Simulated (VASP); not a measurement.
Runs of VASP 6.6.1 on YP. The structure is that of space group P-6m2 (No. 187), or close to it. The cells are those of the table. 

```tsv
cell	gap on the mesh (eV)	pressure (GPa)
a = 3.852, b = 3.852, c = 3.535 Å, angles 90.0, 90.0, 120.0°, 2 atoms	none	3.5
a = 3.911, b = 3.911, c = 3.572 Å, angles 90.0, 90.0, 120.0°, 2 atoms	none	-0.2
a = 3.967, b = 3.967, c = 3.610 Å, angles 90.0, 90.0, 120.0°, 2 atoms	none	(b)
a = 4.008, b = 4.008, c = 3.639 Å, angles 90.0, 90.0, 120.0°, 2 atoms	0.01	(a)
```

Alike in all rows: task single point; level r2SCAN; potentials or basis VASP PAW PBE potentials, release 64 (Y_sv, P); no spin polarisation; k mesh 10 × 10 × 10; cutoff (eV) 550; smearing gaussian 0.05 eV.

Estimate the missing entries.

(a) -5.1; (b) -3.1.

Caveats: semilocal functionals underestimate gaps, and a narrow one can read as zero; the PAW data sets were made with another functional, which shifts forces and pressure a little; the cell stands under tension (at least some runs); the cell stands under pressure (at least some runs).

A k mesh can miss the band edges, and the runs leave out spin-orbit coupling on Y.

A gap of «none» marks levels without a gap at the run's occupations.

Time and hardware: 4 timed runs behind this (r2SCAN single point; inputs of 2 atoms) needed 4.6 to 9.5 min of wall time each, on one MPI rank of Intel Xeon (Emerald Rapids) or Intel Xeon 8481C. Launch command: `mpirun -np 1 vasp_std > vasp.out`. The hosts were shared with other jobs, which can slow a run.
